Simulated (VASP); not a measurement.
The system is MgMo (L11 type).

```
CELL_PARAMETERS angstrom
1.46376 -0.84510 4.78161
0.00000 1.69020 4.78161
-1.46376 -0.84510 4.78161
ATOMIC_POSITIONS crystal
Mg 0.00000 0.00000 0.00000
Mo 0.50000 0.50000 0.50000
```

* Program: VASP 6.6.1
* Task: relaxation of cell and atoms
* Functional: PBEsol
* Potentials or basis: VASP PAW PBE potentials, release 64 (Mg, Mo_sv)
* Cutoff: 600 eV
* k mesh: 13 × 13 × 13
* Occupations: fermi-dirac, width 0.03 eV
* Spin: no spin polarisation

At the start: pressure -7.0 GPa; volume 17.74 Å³/atom.

Question: How do energy, volume and symmetry change on relaxing?

Answer: Over 5 steps the energy falls by 53.5 meV/atom and the volume is 16.77 Å³/atom (-5.5 %); space group R-3m (No. 166, to 0.1 Å) before and after.

The path:
| step | energy change (eV) | largest force (eV/Å) | pressure (GPa) | volume (Å³) |
| --- | --- | --- | --- | --- |
| 1 | 0.0000 | 0.0000 | -7.05 | 35.49 |
| 2 | -0.0461 | 0.0000 | 9.22 | 31.57 |
| 3 | -0.1021 | 0.0000 | 1.32 | 33.15 |
| 4 | -0.1067 | 0.0000 | -0.36 | 33.64 |
| 5 | -0.1070 | 0.0000 | -0.02 | 33.55 |

Final structure:
```cif
data_structure
_symmetry_space_group_name_H-M 'P 1'
_symmetry_Int_Tables_number 1
_cell_length_a 5.1417
_cell_length_b 5.1417
_cell_length_c 5.1417
_cell_angle_alpha 31.810
_cell_angle_beta 31.810
_cell_angle_gamma 31.810
_cell_volume 33.55
loop_
_atom_site_label
_atom_site_type_symbol
_atom_site_fract_x
_atom_site_fract_y
_atom_site_fract_z
_atom_site_occupancy
Mg1 Mg 0.00000 0.00000 0.00000 1
Mo1 Mo 0.50000 0.50000 0.50000 1
```

Caveat: the PAW data sets were made with another functional, which shifts forces and pressure a little.

Time and hardware: the PBEsol cell relaxation behind this (2 atoms in its input) needed 13 min of wall time on one MPI rank of Intel Xeon Platinum 8259CL (Skylake/Cascade Lake). The command was `mpirun -np 1 vasp_std > vasp.out`. The host was shared with other jobs.
